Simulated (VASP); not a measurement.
Write the native input for VASP 6.6.1 that does the following.

| Property | Result |
| --- | --- |
| Task | single point |
| Functional | PBEsol |
| Dispersion | D4 |
| Potentials or basis | VASP PAW PBE potentials, release 64 (S, Mo_sv, Se) |
| Cutoff | 400 eV |
| k mesh | 18 × 18 × 1 |
| Occupations | gaussian, width 0.04 eV |
| Spin | no spin polarisation |
| Dipole correction | yes |
| Further INCAR settings | ALGO = Normal; EDIFF = 1e-06; NBANDS = 20; NELMDL = -8 |

The structure of MoSeS lies in POSCAR:

```
MoSeS
1.0
    3.1854261521      0.0000000000      0.0000000000
   -1.5927130761      2.7586599696      0.0000000000
    0.0000000000      0.0000000000     27.5628605915
S Mo Se
1 1 1
Direct
    0.3333333333      0.6666666667      0.5845187837
    0.6666666667      0.3333333333      0.6444431423
    0.3333333333      0.6666666667      0.7057453982
```

The input as run:

INCAR

```
SYSTEM = MoSeS
  ALGO = Normal
  DIPOL = 0.5 0.5 0.645
  EDIFF = 1E-6
  ENCUT = 400
  GGA = PS
  GGA_COMPAT = .FALSE.
  IDIPOL = 3
  ISIF = 2
  ISMEAR = 0
  IVDW = 13
  LASPH = .TRUE.
  LCHARG = .FALSE.
  LDIPOL = .TRUE.
  LREAL = .FALSE.
  LWAVE = .FALSE.
  NBANDS = 20
  NELM = 120
  NELMDL = -8
  PREC = Accurate
  SIGMA = 0.04
```

KPOINTS

```
k-points
0
G
  18 18 1
  0 0 0
```

Potentials or basis: VASP PAW PBE potentials, release 64 (S, Mo_sv, Se).

The run is started by

```console
$ cat potpaw_PBE.64/S/POTCAR potpaw_PBE.64/Mo_sv/POTCAR potpaw_PBE.64/Se/POTCAR > POTCAR
$ mpirun -np 1 vasp_std > vasp.out
```

Results of the run:

```yaml
Largest_force: 1.871 eV/Å
Band_gap_on_the_k_mesh: 1.55 eV (least direct gap 1.84 eV)
Dispersion_energy_per_atom: -0.179 eV
```

Caveat: the PAW data sets were made with another functional, which shifts forces and pressure a little.

It took 6.3 min on 1 thread of Intel(R) Xeon(R) Processor (Emerald Rapids), on a shared host, peak memory 0.36 GiB.
